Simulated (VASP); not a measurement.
# Na16H (a cell with a defect) in VASP: further runs

Na16H (a cell with a defect) is run at these levels: PBE; tasks: single point.

Program: VASP 6.6.1. These are calculated values, not measurements. Logs are shortened: lines on timing, memory, paths and dates and some standing lists are left out, and cuts for length are marked.

## 1. The cell of the first run

The cell holds a defect, 17 atoms: a = 8.460 Å, b = 8.460 Å, c = 8.460 Å, α = 90.00°, β = 90.00°, γ = 90.00°.

## 2. Single point, PBE

File INCAR:

```
SYSTEM = Na16H
ALGO     = Normal         ! electronic algorithm
EDIFF    = 1E-6           ! SCF threshold, eV
ENCUT    = 520            ! plane-wave cutoff, eV
GGA      = PE             ! functional
ISIF     = 2              ! what is computed and relaxed
ISMEAR   = 0              ! smearing method
LASPH    = .True.         ! aspherical terms in the spheres
LCHARG   = .True.         ! write CHGCAR
LELF     = .True.         ! ELF
LREAL    = Auto         
LVHAR    = .True.       
LWAVE    = .False.        ! write WAVECAR
NBANDS   = 70             ! bands
NELM     = 60             ! most SCF steps
PREC     = Accurate       ! precision mode
SIGMA    = 0.15           ! smearing width, eV
```

File KPOINTS:

```
k-points
0
Gamma
  2 2 2
  0 0 0
```

File POSCAR:

```
Na16H
1.0
    8.4600000000      0.0000000000      0.0000000000
    0.0000000000      8.4600000000      0.0000000000
    0.0000000000      0.0000000000      8.4600000000
Na H
16 1
Direct
    0.0056657210     -0.0003306147     -0.0168656028
    0.4824304965     -0.0002034279      0.0098748227
   -0.0054607565      0.4998722222     -0.0113317967
    0.0048667849     -0.0003021277      0.5169872340
    0.2381985816      0.2601039007      0.2498222222
    0.5107182033      0.4999176123      0.0115334515
    0.4821782506     -0.0002024823      0.4892434988
    0.7559476359      0.2386543735      0.2497606383
   -0.0055231678      0.4998783688      0.5107141844
    0.2381969267      0.7395795508      0.2498258865
    0.2681769504      0.2604952719      0.7494572104
    0.5107178487      0.4999219858      0.4877135934
    0.7559885343      0.7611007092      0.2497654846
    0.7435087470      0.2348193853      0.7492308511
    0.2682627660      0.7391916076      0.7494591017
    0.7438169031      0.7652734043      0.7492600473
    0.8735813239     -0.0000719858      0.7503439716
```

Potentials or basis: VASP PAW PBE potentials, release 64 (Na_pv, H).

The run is started by

```sh
> cat potpaw_PBE.64/Na_pv/POTCAR potpaw_PBE.64/H/POTCAR > POTCAR
> mpirun -np 1 vasp_std > vasp.out
```

OUTCAR:

```text
SYSTEM = Na16H
   EDIFF = 1E-6
   ENCUT = 520
   GGA = PE
   ISIF = 2
   ISMEAR = 0
   LASPH = .True.
   LREAL = Auto
   NELM = 60
   PREC = Accurate

 ion  position               nearest neighbor table
   1  0.006  1.000  0.983-
   2  0.482  1.000  0.010-
   3  0.995  0.500  0.989-
   4  0.005  1.000  0.517-
   5  0.238  0.260  0.250-
   6  0.511  0.500  0.012-
[... 9 lines left out ...]
  16  0.744  0.765  0.749-
  17  0.874  1.000  0.750-

  LATTYP: Found a simple cubic cell.
 ALAT       =     8.4600000000

  Lattice vectors:

 A1 = (   8.4600000000,   0.0000000000,   0.0000000000)
 A2 = (   0.0000000000,   8.4600000000,   0.0000000000)
 A3 = (   0.0000000000,   0.0000000000,   8.4600000000)

Analysis of symmetry for initial positions (statically):
=====================================================================
 Subroutine PRICEL returns:
 Original cell was already a primitive cell.

 Routine SETGRP: Setting up the symmetry group for a
 simple cubic supercell.

 Subroutine GETGRP returns: Found  1 space group operations
 (whereof  1 operations were pure point group operations)
 out of a pool of 48 trial point group operations.

The static configuration has the point symmetry C_1 .

Analysis of symmetry for dynamics (positions and initial velocities):
=====================================================================
 Subroutine PRICEL returns:
 Original cell was already a primitive cell.

 Routine SETGRP: Setting up the symmetry group for a
 simple cubic supercell.

 Subroutine GETGRP returns: Found  1 space group operations
 (whereof  1 operations were pure point group operations)
 out of a pool of 48 trial point group operations.

The dynamic configuration has the point symmetry C_1 .

 Subroutine INISYM returns: Found  1 space group operations
 (whereof  1 operations are pure point group operations),
 and found     1 'primitive' translations

----------------------------------------------------------------------------------------

                                     Primitive cell

  volume of cell :     605.4957

  direct lattice vectors                    reciprocal lattice vectors
     8.460000000  0.000000000  0.000000000     0.118203310  0.000000000  0.000000000
     0.000000000  8.460000000  0.000000000     0.000000000  0.118203310  0.000000000
     0.000000000  0.000000000  8.460000000     0.000000000  0.000000000  0.118203310

  length of vectors
     8.460000000  8.460000000  8.460000000     0.118203310  0.118203310  0.118203310

  position of ions in fractional coordinates (direct lattice)
     0.005665721  0.999669385  0.983134397
     0.482430497  0.999796572  0.009874823
     0.994539244  0.499872222  0.988668203
     0.004866785  0.999697872  0.516987234
     0.238198582  0.260103901  0.249822222
     0.510718203  0.499917612  0.011533452
[... 9 lines left out ...]
     0.743816903  0.765273404  0.749260047
     0.873581324  0.999928014  0.750343972

  ion indices of the primitive-cell ions
   primitive index   ion index
                 1           1
                 2           2
                 3           3
                 4           4
                 5           5
                 6           6
[... 9 lines left out ...]
                16          16
                17          17

----------------------------------------------------------------------------------------

 KPOINTS: k-points

Automatic generation of k-mesh.
 Grid dimensions read from file:
 generate k-points for:    2    2    2

 Generating k-lattice:

  Cartesian coordinates                     Fractional coordinates (reciprocal lattice)
     0.059101655  0.000000000  0.000000000     0.500000000  0.000000000  0.000000000
     0.000000000  0.059101655  0.000000000     0.000000000  0.500000000  0.000000000
     0.000000000  0.000000000  0.059101655     0.000000000  0.000000000  0.500000000

  Length of vectors
     0.059101655  0.059101655  0.059101655

  Shift w.r.t. Gamma in fractional coordinates (k-lattice)
     0.000000000  0.000000000  0.000000000

 Subroutine IBZKPT returns following result:
 ===========================================

 Found      8 irreducible k-points:

 Following reciprocal coordinates:
            Coordinates               Weight
  0.000000  0.000000  0.000000      1.000000
  0.500000  0.000000  0.000000      1.000000
  0.000000  0.500000  0.000000      1.000000
  0.000000  0.000000  0.500000      1.000000
  0.500000  0.500000  0.000000      1.000000
  0.000000  0.500000  0.500000      1.000000
  0.500000  0.000000  0.500000      1.000000
  0.500000  0.500000  0.500000      1.000000
   k-points           NKPTS =      8   k-points in BZ     NKDIM =      8   number of bands    NBANDS=     70
   number of dos      NEDOS =    301   number of ions     NIONS =     17
   total plane-waves  NPLWV = 262144
   dimension x,y,z NGX =    64 NGY =   64 NGZ =   64
   dimension x,y,z NGXF=   128 NGYF=  128 NGZF=  128
   ions per type =              16   1
   NGX,Y,Z   is equivalent  to a cutoff of  12.58, 12.58, 12.58 a.u.
   NGXF,Y,Z  is equivalent  to a cutoff of  25.15, 25.15, 25.15 a.u.
 SYSTEM =  Na16H
   PREC   = accura    normal or accurate (medium, high low for compatibility)
   ISTART =      0    job   : 0-new  1-cont  2-samecut
   ICHARG =      2    charge: 1-file 2-atom 10-const
   ISPIN  =      1    spin polarized calculation?
   LNONCOLLINEAR =      F non collinear calculations
   LSORBIT =      F    spin-orbit coupling
   LASPH  =      T    aspherical Exc in radial PAW
   ENCUT  =  520.0 eV  38.22 Ry    6.18 a.u.  15.73 15.73 15.73*2*pi/ulx,y,z
   NELM   =     60;   NELMIN=  2; NELMDL= -5     # of ELM steps
   EDIFF  = 0.1E-05   stopping-criterion for ELM
   LREAL  =      T    real-space projection
   EDIFFG = 0.1E-04   stopping-criterion for IOM
   NSW    =      0    number of steps for IOM
   IBRION =     -1    ionic relax: 0-MD 1-quasi-New 2-CG
   NFREE  =      0    steps in history (QN), initial steepest desc. (CG)
   ISIF   =      2    stress and relaxation
   ISYM   =      2    0-nonsym 1-usesym 2-fastsym
   POTIM  = 0.5000    time-step for ionic-motion
   TEBEG  =    0.0;   TEEND  =   0.0 temperature during run
   PSTRESS=    0.0 pullay stress
   NELECT =     113.0000    total number of electrons
   NUPDOWN=      -1.0000    fix difference up-down
   EMIN   =  10.00;   EMAX   =-10.00  energy-range for DOS
   EFERMI =   0.00;   METHOD = LEGACY
   ISMEAR =     0;   SIGMA  =   0.15  broadening in eV -4-tet -1-fermi 0-gaus
   EFERMI_NEDOS =   21; number of points for ismear=-14 and -15
   IALGO  =     38    algorithm
   IMIX   =      4    mixing-type and parameters
     AMIX     =   0.40;   BMIX     =  1.00
     AMIX_MAG =   1.60;   BMIX_MAG =  1.00
  volume/ion in A,a.u.               =      35.62       240.36
  Fermi-wavevector in a.u.,A,eV,Ry     =   0.935543  1.767921 11.908383  0.875241
  Thomas-Fermi vector in A             =   2.062462
   LORBIT       =      0    0 simple, 1 ext, 2 COOP (PROOUT), +10 PAW based schemes
   GGA     = PE    functional components
   LHFCALC =     F    Hartree Fock is set to
   AEXX    =    0.0000 exact exchange contribution
   IVDW    =     0    specifies the selected vdW correction
   LEPSILON=     F    determine dielectric tensor
   LRPA    =     F    only Hartree local field effects (RPA)
 non-spin polarized calculation
 Gauss-broadening in eV      SIGMA  =   0.15
  energy-cutoff  :      520.00
  volume of cell :      605.50
 maximum number of plane-waves:     16384
 NGX is ok and might be reduce to    64

 number of electron     113.0000024 magnetization

 Free energy of the ion-electron system (eV)
  ---------------------------------------------------
  ext. energy  EPLUGINS =         0.00000000
  ---------------------------------------------------
  free energy    TOTEN  =       -24.03552403 eV

  energy without entropy =      -23.82721627  energy(sigma->0) =      -23.93137015

 E-fermi :   0.1663     XC(G=0):  -6.4693

 val. band max:       -0.0011791326   @ k =   0.0000   0.0000   0.0000
 cond. band min:       0.1959905792   @ k =   0.5000   0.0000   0.5000
 fundamental gap:      0.1971697118
 Fermi energy:         0.1662751609

 k-point     1 :       0.0000    0.0000    0.0000
  band No.  band energies     occupation
      1     -24.6871      2.00000
      2     -24.6846      2.00000
      3     -24.6832      2.00000
      4     -24.6812      2.00000
      5     -24.6804      2.00000
      6     -24.6772      2.00000
[... 60 lines left out ...]
     67       1.4833      0.00000
     68       2.4345      0.00000

 k-point     2 :       0.5000    0.0000    0.0000
  band No.  band energies     occupation
      1     -24.6869      2.00000
      2     -24.6844      2.00000
      3     -24.6830      2.00000
      4     -24.6809      2.00000
      5     -24.6798      2.00000
      6     -24.6769      2.00000
[... 60 lines left out ...]
     67       1.9919      0.00000
     68       1.9926      0.00000

 k-point     3 :       0.0000    0.5000    0.0000
  band No.  band energies     occupation
      1     -24.6868      2.00000
      2     -24.6831      2.00000
      3     -24.6830      2.00000
      4     -24.6813      2.00000
      5     -24.6793      2.00000
      6     -24.6779      2.00000
[... 344 lines left out ...]
     67       2.5048      0.00000
     68       2.5144      0.00000

 k-point     8 :       0.5000    0.5000    0.5000
  band No.  band energies     occupation
      1     -24.6857      2.00000
      2     -24.6836      2.00000
      3     -24.6828      2.00000
      4     -24.6808      2.00000
      5     -24.6780      2.00000
      6     -24.6775      2.00000
[... 60 lines left out ...]
     67       2.5018      0.00000
     68       2.5047      0.00000
 [bands above 68 left out]

------------------------ aborting loop because EDIFF is reached ----------------------------------------

  FORCE on cell =-STRESS in cart. coord.  units (eV):
  Direction    XX          YY          ZZ          XY          YZ          ZX
  --------------------------------------------------------------------------------------
  -------------------------------------------------------------------------------------
  Total       -0.3988781     -0.4443869     -0.4123922      0.0030181      0.0000173     -0.0007782
  in kB       -1.0554549     -1.1758738     -1.0912141      0.0079861      0.0000457     -0.0020592
  external PRESSURE =      -1.1075143 kB  Pullay stress =       0.0000000 kB

 VOLUME and BASIS-vectors are now :
 -----------------------------------------------------------------------------
  energy-cutoff  :      520.00
  volume of cell :      605.50
      direct lattice vectors                 reciprocal lattice vectors
     8.460000000  0.000000000  0.000000000     0.118203310  0.000000000  0.000000000
     0.000000000  8.460000000  0.000000000     0.000000000  0.118203310  0.000000000
     0.000000000  0.000000000  8.460000000     0.000000000  0.000000000  0.118203310

 POSITION                                       TOTAL-FORCE (eV/Angst)
 -----------------------------------------------------------------------------------
      0.04793      8.45720      8.31732        -0.007798      0.001178     -0.006423
      4.08136      8.45828      0.08354        -0.000355      0.000087      0.001530
      8.41380      4.22892      8.36413        -0.001531      0.000123     -0.000384
      0.04117      8.45744      4.37371        -0.002751      0.001160      0.002145
      2.01516      2.20048      2.11350         0.000235      0.001624      0.000284
      4.32068      4.22930      0.09757         0.000521      0.000178     -0.000007
[... 9 lines left out ...]
      6.29269      6.47421      6.33874         0.006513      0.005896      0.002684
      7.39050      8.45939      6.34791        -0.003857      0.001830     -0.002036
 -----------------------------------------------------------------------------------
    total drift:                               -0.000854      0.000295      0.000618

  FREE ENERGIE OF THE ION-ELECTRON SYSTEM (eV)
  ---------------------------------------------------
  free  energy   TOTEN  =       -24.0355240319 eV

  energy  without entropy=      -23.8272162652  energy(sigma->0) =      -23.93137015
```

It took 4.8 min on 1 thread of Intel Xeon Platinum 8488C (Sapphire Rapids), shared host; peak memory 0.63 GiB.

What came out:

```
Free energy            : -24.0355 eV
Pressure               : -0.1 GPa
Largest force          : 0.014 eV/Å
Band gap on the k mesh : zero (an odd number of electrons rules out a gap without spin polarisation)
```

Forces on the atoms (eV/Å):
```
Na  -0.008  0.001 -0.006
Na   0.000  0.000  0.002
Na  -0.002  0.000  0.000
Na  -0.003  0.001  0.002
Na   0.000  0.002  0.000
Na   0.001  0.000  0.000
Na   0.000  0.000 -0.002
Na   0.001  0.000  0.000
Na  -0.001  0.000  0.000
Na   0.000 -0.002  0.000
Na  -0.001  0.001  0.001
Na   0.001  0.000  0.000
Na   0.001 -0.001  0.000
Na   0.010 -0.010  0.003
Na  -0.001 -0.001  0.001
Na   0.007  0.006  0.003
H   -0.004  0.002 -0.002
```

Levels at points of the mesh, in eV from the Fermi level:
```
           k point  band 54  band 55  band 56  band 57  band 58  band 59
(0.00, 0.00, 0.00)    -0.99    -0.96    -0.17     0.85     0.87     0.87
(0.50, 0.00, 0.00)    -0.48    -0.47    -0.46    -0.46    -0.44     0.50
(0.00, 0.50, 0.00)    -0.47    -0.46    -0.46    -0.46    -0.44     0.52
(0.00, 0.00, 0.50)    -0.47    -0.46    -0.46    -0.45    -0.44     0.52
(0.50, 0.50, 0.00)     0.03     0.03     0.04     0.04     0.05     0.06
(0.00, 0.50, 0.50)     0.05     0.05     0.05     0.05     0.05     0.05
(0.50, 0.00, 0.50)     0.03     0.03     0.04     0.04     0.05     0.06
(0.50, 0.50, 0.50)    -1.51    -1.49    -1.49     0.15     2.28     2.28
```

Caveat: the k points lie up to 0.37 Å⁻¹ apart, too coarse for converged energies and pressures of a metal.

## 3. Single point, PBE

File INCAR:

```
ALGO = Normal ; EDIFF = 1E-6
ENCUT = 520 ; GGA = PE
ISIF = 2 ; ISMEAR = 0
LASPH = True ; LCHARG = True
LELF = True ; LREAL = Auto
LVHAR = True ; LWAVE = False
NBANDS = 70 ; NELM = 80
PREC = Accurate ; SIGMA = 0.15
```

File KPOINTS:

```
k-points
0
Gamma
  2 2 2
```

POSCAR is that of step 2.

Potentials or basis: VASP PAW PBE potentials, release 64 (Na_pv, H).

The run is started by

```sh
> cat potpaw_PBE.64/Na_pv/POTCAR potpaw_PBE.64/H/POTCAR > POTCAR
> mpirun -np 1 vasp_std > vasp.out
```

Wall time 5.8 min (1 thread of Intel Xeon Platinum 8488C (Sapphire Rapids), shared host); peak memory 0.63 GiB.

It converged, with:

| Item | Value |
| --- | --- |
| Free energy | -24.0355 eV |
| Pressure | -0.1 GPa |
| Largest force | 0.014 eV/Å |
| Band gap on the k mesh | zero (an odd number of electrons rules out a gap without spin polarisation) |

Forces in eV/Å, atoms in the order of the input:
```
Na  -0.008  0.001 -0.006
Na   0.000  0.000  0.002
Na  -0.002  0.000  0.000
Na  -0.003  0.001  0.002
Na   0.000  0.002  0.000
Na   0.001  0.000  0.000
Na   0.000  0.000 -0.002
Na   0.001  0.000  0.000
Na  -0.001  0.000  0.000
Na   0.000 -0.002  0.000
Na  -0.001  0.001  0.001
Na   0.001  0.000  0.000
Na   0.001 -0.001  0.000
Na   0.010 -0.010  0.003
Na  -0.001 -0.001  0.001
Na   0.007  0.006  0.003
H   -0.004  0.002 -0.002
```

Levels at points of the mesh, in eV from the Fermi level:
| k point | band 54 | band 55 | band 56 | band 57 | band 58 | band 59 |
| --- | --- | --- | --- | --- | --- | --- |
| (0.00, 0.00, 0.00) | -0.99 | -0.96 | -0.17 | 0.85 | 0.87 | 0.87 |
| (0.50, 0.00, 0.00) | -0.48 | -0.47 | -0.46 | -0.46 | -0.44 | 0.50 |
| (0.00, 0.50, 0.00) | -0.47 | -0.46 | -0.46 | -0.46 | -0.44 | 0.52 |
| (0.00, 0.00, 0.50) | -0.47 | -0.46 | -0.46 | -0.45 | -0.44 | 0.52 |
| (0.50, 0.50, 0.00) | 0.03 | 0.03 | 0.04 | 0.04 | 0.05 | 0.06 |
| (0.00, 0.50, 0.50) | 0.05 | 0.05 | 0.05 | 0.05 | 0.05 | 0.05 |
| (0.50, 0.00, 0.50) | 0.03 | 0.03 | 0.04 | 0.04 | 0.05 | 0.06 |
| (0.50, 0.50, 0.50) | -1.51 | -1.49 | -1.49 | 0.15 | 2.28 | 2.28 |

Caveat: the k points lie up to 0.37 Å⁻¹ apart, too coarse for converged energies and pressures of a metal.

The gap in the log of VASP goes by the Fermi energy; the results here count the filled bands.